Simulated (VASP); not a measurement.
I: single point with LDA

The system is I.

```xyz
1
Lattice="0.0000 2.4041 2.4041 2.4041 0.0000 2.4041 2.4041 2.4041 0.0000" Properties=species:S:1:pos:R:3 pbc="T T T"
I     0.0000    0.0000    0.0000
```

```json
{"Program": "VASP 6.6.1", "Task": "single point", "Functional": "LDA", "Potentials or basis": "VASP PAW LDA potentials, release 64 (I)", "Cutoff": "500 eV", "k mesh": "13 × 13 × 13", "Occupations": "fermi-dirac, width 0.05 eV", "Spin": "no spin polarisation"}
```

| Item | Value |
| --- | --- |
| Pressure | 5.4 GPa |
| Band gap on the k mesh | zero (an odd number of electrons rules out a gap without spin polarisation) |

Levels at points of the mesh, in eV from the Fermi level:
| k point | band 1 | band 2 | band 3 | band 4 | band 5 | band 6 | band 7 | band 8 | band 9 |
| --- | --- | --- | --- | --- | --- | --- | --- | --- | --- |
| (0.00, 0.00, 0.00) | -15.18 | 1.57 | 1.57 | 1.57 | 8.67 | 9.61 | 9.61 | 9.61 | 11.19 |

Run time: 28 s on 1 thread of Intel Xeon 8481C, with other jobs on the host, peak memory 0.15 GiB.

Caveat: the cell stands under pressure; spin-orbit coupling is left out, which moves the levels of the heavy elements; an odd number of electrons without spin polarisation forces a metal; a magnetic or distorted state may lie lower.
